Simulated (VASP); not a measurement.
# CaTb2F2 (P-3m1) in VASP: single point with PBE

Aim: the single point of CaTb2F2 with PBE.

All numbers are computed with VASP 6.6.1; they aren't measurements. Logs are shortened: lines on timing, memory, paths and dates and some standing lists are left out, and cuts for length are marked.

## 1. The cell of the first run

The structure is trigonal, space group P-3m1 (No. 164). Conventional cell: a = 3.814 Å, b = 3.814 Å, c = 9.630 Å, α = 90.00°, β = 90.00°, γ = 120.00°. Within 5.0 Å of Ca (site symmetry -3m) lie 6 Tb at 3.78 Å and 6 Ca at 3.81 Å and 6 F at 4.71 Å. Within 3.2 Å of Tb (site symmetry 3m) lie 4 F at 2.38 to 2.46 Å. Within 3.2 Å of F (site symmetry 3m) lie 4 Tb at 2.38 to 2.46 Å and 3 F at 2.55 Å.

## 2. Single point, PBE

The input, INCAR:

```
SYSTEM = CaTb2F2
PREC     = Accurate       ! precision mode
ENCUT    = 600            ! plane-wave cutoff, eV
EDIFF    = 1E-6           ! SCF threshold, eV
ISMEAR   = 0              ! smearing method
SIGMA    = 0.1            ! smearing width, eV
LREAL    = .False.        ! projectors in reciprocal space
LASPH    = .True.         ! aspherical terms in the spheres
NELM     = 200            ! most SCF steps
ALGO     = Normal         ! electronic algorithm
ISIF     = 2              ! what is computed and relaxed
LWAVE    = .False.        ! write WAVECAR
LCHARG   = .True.         ! write CHGCAR
GGA      = PE             ! functional
LELF     = .True.         ! ELF
LVHAR    = .True.       
NBANDS   = 29             ! bands
GGA_COMPAT= .False.      
LMAXMIX  = 6              ! l up to which the mixer works
```

The input, KPOINTS:

```
Automatic mesh
0
Gamma
  12 12 4
  0 0 0
```

The input, POSCAR:

```
CaTb2F2
1.0
    3.8136155949      0.0000000000      0.0000000000
   -1.9068077974      3.3026879854      0.0000000000
    0.0000000000      0.0000000000      9.6297748956
Ca Tb F
1 2 2
Direct
    0.0000000000      0.0000000000      0.0000000000
    0.3333333333      0.6666666667      0.3195168978
    0.6666666667      0.3333333333      0.6804831022
    0.3333333333      0.6666666667      0.5671636050
    0.6666666667      0.3333333333      0.4328363950
```

Potentials or basis: VASP PAW PBE potentials, release 64 (Ca_sv, Tb_3, F), 4f in core.

Command:

```bash
$ cat potpaw_PBE.64/Ca_sv/POTCAR potpaw_PBE.64/Tb_3/POTCAR potpaw_PBE.64/F/POTCAR > POTCAR
$ mpirun -np 1 vasp_std > vasp.out
```

OUTCAR:

```text
SYSTEM = CaTb2F2
   PREC = Accurate
   ENCUT = 600
   EDIFF = 1E-6
   ISMEAR = 0
   LREAL = .False.
   LASPH = .True.
   NELM = 200
   ISIF = 2
   GGA = PE

 ion  position               nearest neighbor table
   1  0.000  0.000  0.000-
   2  0.333  0.667  0.320-   4 2.38   5 2.46   5 2.46   5 2.46
   3  0.667  0.333  0.680-   5 2.38   4 2.46   4 2.46   4 2.46
   4  0.333  0.667  0.567-   2 2.38   3 2.46   3 2.46   3 2.46
   5  0.667  0.333  0.433-   3 2.38   2 2.46   2 2.46   2 2.46

  LATTYP: Found a hexagonal cell.
 ALAT       =     3.8136155949
 C/A-ratio  =     2.5251037122

  Lattice vectors:

 A1 = (   3.8136155949,   0.0000000000,   0.0000000000)
 A2 = (  -1.9068077974,   3.3026879854,   0.0000000000)
 A3 = (   0.0000000000,   0.0000000000,   9.6297748956)

Analysis of symmetry for initial positions (statically):
=====================================================================
 Subroutine PRICEL returns:
 Original cell was already a primitive cell.

 Routine SETGRP: Setting up the symmetry group for a
 hexagonal supercell.

 Subroutine GETGRP returns: Found 12 space group operations
 (whereof 12 operations were pure point group operations)
 out of a pool of 24 trial point group operations.

The static configuration has the point symmetry D_3d.

Analysis of symmetry for dynamics (positions and initial velocities):
=====================================================================
 Subroutine PRICEL returns:
 Original cell was already a primitive cell.

 Routine SETGRP: Setting up the symmetry group for a
 hexagonal supercell.

 Subroutine GETGRP returns: Found 12 space group operations
 (whereof 12 operations were pure point group operations)
 out of a pool of 24 trial point group operations.

The dynamic configuration has the point symmetry D_3d.

 Subroutine INISYM returns: Found 12 space group operations
 (whereof 12 operations are pure point group operations),
 and found     1 'primitive' translations

----------------------------------------------------------------------------------------

                                     Primitive cell

  volume of cell :     121.2888

  direct lattice vectors                    reciprocal lattice vectors
     3.813615595  0.000000000  0.000000000     0.262218353  0.151391837  0.000000000
    -1.906807797  3.302687985  0.000000000     0.000000000  0.302783673  0.000000000
     0.000000000  0.000000000  9.629774896     0.000000000  0.000000000  0.103844587

  length of vectors
     3.813615595  3.813615595  9.629774896     0.302783673  0.302783673  0.103844587

  position of ions in fractional coordinates (direct lattice)
     0.000000000  0.000000000  0.000000000
     0.333333333  0.666666667  0.319516898
     0.666666667  0.333333333  0.680483102
     0.333333333  0.666666667  0.567163605
     0.666666667  0.333333333  0.432836395

  ion indices of the primitive-cell ions
   primitive index   ion index
                 1           1
                 2           2
                 3           3
                 4           4
                 5           5

----------------------------------------------------------------------------------------

 KPOINTS: Automatic mesh

Automatic generation of k-mesh.
 Grid dimensions read from file:
 generate k-points for:   12   12    4

 Generating k-lattice:

  Cartesian coordinates                     Fractional coordinates (reciprocal lattice)
     0.021851529  0.012615986  0.000000000     0.083333333 -0.000000000  0.000000000
     0.000000000  0.025231973  0.000000000     0.000000000  0.083333333  0.000000000
     0.000000000  0.000000000  0.025961147     0.000000000  0.000000000  0.250000000

  Length of vectors
     0.025231973  0.025231973  0.025961147

  Shift w.r.t. Gamma in fractional coordinates (k-lattice)
     0.000000000  0.000000000  0.000000000

 Subroutine IBZKPT returns following result:
 ===========================================

 Found     69 irreducible k-points:

 Following reciprocal coordinates:
            Coordinates               Weight
  0.000000  0.000000  0.000000      1.000000
  0.083333  0.000000  0.000000      6.000000
  0.166667  0.000000  0.000000      6.000000
  0.250000 -0.000000  0.000000      6.000000
  0.333333 -0.000000  0.000000      6.000000
  0.416667  0.000000  0.000000      6.000000
[... 16 lines left out ...]
  0.166667  0.000000  0.250000      6.000000
  0.000000  0.166667  0.250000      6.000000
 [... further k-points ...]
   k-points           NKPTS =     69   k-points in BZ     NKDIM =     69   number of bands    NBANDS=     29
   number of dos      NEDOS =    301   number of ions     NIONS =      5
   total plane-waves  NPLWV =  72000
   dimension x,y,z NGX =    30 NGY =   30 NGZ =   80
   dimension x,y,z NGXF=    60 NGYF=   60 NGZF=  160
   ions per type =               1   2   2
   NGX,Y,Z   is equivalent  to a cutoff of  13.08, 13.08, 13.81 a.u.
   NGXF,Y,Z  is equivalent  to a cutoff of  26.16, 26.16, 27.62 a.u.
 SYSTEM =  CaTb2F2
   PREC   = accura    normal or accurate (medium, high low for compatibility)
   ISTART =      0    job   : 0-new  1-cont  2-samecut
   ICHARG =      2    charge: 1-file 2-atom 10-const
   ISPIN  =      1    spin polarized calculation?
   LNONCOLLINEAR =      F non collinear calculations
   LSORBIT =      F    spin-orbit coupling
   LASPH  =      T    aspherical Exc in radial PAW
   ENCUT  =  600.0 eV  44.10 Ry    6.64 a.u.   7.62  7.62 19.23*2*pi/ulx,y,z
   NELM   =    200;   NELMIN=  2; NELMDL= -5     # of ELM steps
   EDIFF  = 0.1E-05   stopping-criterion for ELM
   LREAL  =      F    real-space projection
   EDIFFG = 0.1E-04   stopping-criterion for IOM
   NSW    =      0    number of steps for IOM
   IBRION =     -1    ionic relax: 0-MD 1-quasi-New 2-CG
   NFREE  =      0    steps in history (QN), initial steepest desc. (CG)
   ISIF   =      2    stress and relaxation
   ISYM   =      2    0-nonsym 1-usesym 2-fastsym
   POTIM  = 0.5000    time-step for ionic-motion
   TEBEG  =    0.0;   TEEND  =   0.0 temperature during run
   PSTRESS=    0.0 pullay stress
   NELECT =      42.0000    total number of electrons
   NUPDOWN=      -1.0000    fix difference up-down
   EMIN   =  10.00;   EMAX   =-10.00  energy-range for DOS
   EFERMI =   0.00;   METHOD = LEGACY
   ISMEAR =     0;   SIGMA  =   0.10  broadening in eV -4-tet -1-fermi 0-gaus
   EFERMI_NEDOS =   21; number of points for ismear=-14 and -15
   IALGO  =     38    algorithm
   IMIX   =      4    mixing-type and parameters
     AMIX     =   0.40;   BMIX     =  1.00
     AMIX_MAG =   1.60;   BMIX_MAG =  1.00
  volume/ion in A,a.u.               =      24.26       163.70
  Fermi-wavevector in a.u.,A,eV,Ry     =   1.149611  2.172451 17.981546  1.321606
  Thomas-Fermi vector in A             =   2.286280
   LORBIT       =      0    0 simple, 1 ext, 2 COOP (PROOUT), +10 PAW based schemes
   GGA     = PE    functional components
   LHFCALC =     F    Hartree Fock is set to
   AEXX    =    0.0000 exact exchange contribution
   IVDW    =     0    specifies the selected vdW correction
   LEPSILON=     F    determine dielectric tensor
   LRPA    =     F    only Hartree local field effects (RPA)
 non-spin polarized calculation
 Gauss-broadening in eV      SIGMA  =   0.10
  energy-cutoff  :      600.00
  volume of cell :      121.29
 maximum number of plane-waves:      4101
   NGX = 15   NGY = 15   NGZ = 39

 number of electron      42.0000002 magnetization

 Free energy of the ion-electron system (eV)
  ---------------------------------------------------
  ext. energy  EPLUGINS =         0.00000000
  ---------------------------------------------------
  free energy    TOTEN  =       -24.25322399 eV

  energy without entropy =      -24.21432712  energy(sigma->0) =      -24.23377555

 E-fermi :   3.2498     XC(G=0):  -9.2331

 val. band max:        3.2470837482   @ k =   0.5000  -0.0000   0.0000
 cond. band min:       3.2511545019   @ k =   0.2500   0.0833   0.0000
 fundamental gap:      0.0040707537
 Fermi energy:         3.2497510405

 k-point     1 :       0.0000    0.0000    0.0000
  band No.  band energies     occupation
      1     -38.0711      2.00000
      2     -23.5480      2.00000
      3     -22.4380      2.00000
      4     -20.5005      2.00000
      5     -20.2930      2.00000
      6     -20.2930      2.00000
[... 21 lines left out ...]
     28       6.0344      0.00000
     29       6.0344      0.00000

 k-point     2 :       0.0833    0.0000    0.0000
  band No.  band energies     occupation
      1     -38.0702      2.00000
      2     -23.5392      2.00000
      3     -22.4716      2.00000
      4     -20.5015      2.00000
      5     -20.3070      2.00000
      6     -20.2987      2.00000
[... 21 lines left out ...]
     28       5.9715      0.00000
     29       6.1033      0.00000

 k-point     3 :       0.1667    0.0000    0.0000
  band No.  band energies     occupation
      1     -38.0678      2.00000
      2     -23.5135      2.00000
      3     -22.5639      2.00000
      4     -20.4999      2.00000
      5     -20.3808      2.00000
      6     -20.3140      2.00000
[... 21 lines left out ...]
     28       5.8922      0.00000
     29       6.2325      0.00000

 k-point     4 :       0.2500   -0.0000    0.0000
  band No.  band energies     occupation
      1     -38.0645      2.00000
      2     -23.4718      2.00000
      3     -22.6935      2.00000
      4     -20.4940      2.00000
      5     -20.4536      2.00000
      6     -20.3347      2.00000
[... 21 lines left out ...]
     28       5.8536      0.00000
     29       6.0471      0.00000

 k-point     5 :       0.3333   -0.0000    0.0000
  band No.  band energies     occupation
      1     -38.0613      2.00000
      2     -23.4168      2.00000
      3     -22.8335      2.00000
      4     -20.5058      2.00000
      5     -20.4906      2.00000
      6     -20.3551      2.00000
[... 21 lines left out ...]
     28       5.9712      0.00000
     29       6.3277      0.00000
[... 510 lines left out ...]
     28       5.8624      0.00000
     29       5.9859      0.00000

 k-point    22 :       0.0000    0.0833    0.2500
  band No.  band energies     occupation
      1     -38.0702      2.00000
      2     -23.5393      2.00000
      3     -22.4716      2.00000
      4     -20.4991      2.00000
      5     -20.3075      2.00000
      6     -20.2987      2.00000
[... 21 lines left out ...]
     28       5.8291      0.00000
     29       6.0306      0.00000

 k-point    23 :       0.1667    0.0000    0.2500
  band No.  band energies     occupation
      1     -38.0678      2.00000
      2     -23.5135      2.00000
      3     -22.5639      2.00000
      4     -20.4981      2.00000
      5     -20.3816      2.00000
      6     -20.3141      2.00000
[... 21 lines left out ...]
     28       5.7567      0.00000
     29       6.1892      0.00000

 k-point    24 :       0.0000    0.1667    0.2500
  band No.  band energies     occupation
      1     -38.0678      2.00000
      2     -23.5135      2.00000
      3     -22.5639      2.00000
      4     -20.4983      2.00000
      5     -20.3823      2.00000
      6     -20.3139      2.00000
[... 21 lines left out ...]
     28       5.8104      0.00000
     29       6.2289      0.00000

 [... further k-points ...]
[... 5 lines left out ...]
  --------------------------------------------------------------------------------------
  -------------------------------------------------------------------------------------
  Total       -0.0056589     -0.0056589      0.0991686     -0.0000000      0.0000000      0.0000000
  in kB       -0.0747516     -0.0747516      1.3099782     -0.0000000      0.0000000      0.0000000
  external PRESSURE =       0.3868250 kB  Pullay stress =       0.0000000 kB

 VOLUME and BASIS-vectors are now :
 -----------------------------------------------------------------------------
  energy-cutoff  :      600.00
  volume of cell :      121.29
      direct lattice vectors                 reciprocal lattice vectors
     3.813615595  0.000000000  0.000000000     0.262218353  0.151391837  0.000000000
    -1.906807797  3.302687985  0.000000000     0.000000000  0.302783673  0.000000000
     0.000000000  0.000000000  9.629774896     0.000000000  0.000000000  0.103844587

 POSITION                                       TOTAL-FORCE (eV/Angst)
 -----------------------------------------------------------------------------------
      0.00000      0.00000      0.00000         0.000000      0.000000      0.000000
     -0.00000      2.20179      3.07688        -0.000000      0.000000     -0.031731
      1.90681      1.10090      6.55290         0.000000      0.000000      0.031731
     -0.00000      2.20179      5.46166         0.000000     -0.000000      0.018752
      1.90681      1.10090      4.16812        -0.000000      0.000000     -0.018752
 -----------------------------------------------------------------------------------
    total drift:                               -0.000000      0.000000      0.000000

  FREE ENERGIE OF THE ION-ELECTRON SYSTEM (eV)
  ---------------------------------------------------
  free  energy   TOTEN  =       -24.2532239882 eV

  energy  without entropy=      -24.2143271151  energy(sigma->0) =      -24.23377555
```

Run time: 2.4 min. Hardware: 1 thread of Intel Xeon 6975P-C (Granite Rapids), shared host; peak memory 0.45 GiB.

What came out:

```
Free energy            : -24.2532 eV
Pressure               : 0.0 GPa
Largest force          : 0.032 eV/Å
Band gap on the k mesh : zero (bands 21 and 22 overlap by 0.25 eV)
```

Forces on the atoms (eV/Å):
```
Ca   0.000  0.000  0.000
Tb   0.000  0.000 -0.032
Tb   0.000  0.000  0.032
F    0.000  0.000  0.019
F    0.000  0.000 -0.019
```

Stress tensor (GPa, compression positive):
```
-0.01  0.00  0.00
 0.00 -0.01  0.00
 0.00  0.00  0.13
```

Levels at points of the mesh, in eV from the Fermi level:
```
           k point  band 17  band 18  band 19  band 20  band 21  band 22  band 23  band 24  band 25  band 26
(0.00, 0.00, 0.00)    -7.19    -7.19    -3.56    -1.66    -0.94     0.88     1.84     1.84     2.18     2.18
(0.50, 0.00, 0.00)    -7.05    -6.76    -0.94    -0.50    -0.36     0.00     0.30     1.17     1.84     2.33
(0.00, 0.00, 0.50)    -7.19    -7.19    -3.24    -2.35    -0.62     1.07     1.94     1.94     2.05     2.05
(0.50, 0.00, 0.50)    -7.05    -6.76    -0.91    -0.39    -0.38    -0.15     0.50     0.80     2.11     2.43
```

Caveat: spin-orbit coupling is left out, which moves the levels of the heavy elements; the 4f electrons are frozen in the core, so they carry no moment and show no levels; the run has no spin polarisation. Spin polarisation is off, so any magnetic state and its effect on volume and gap are missing.
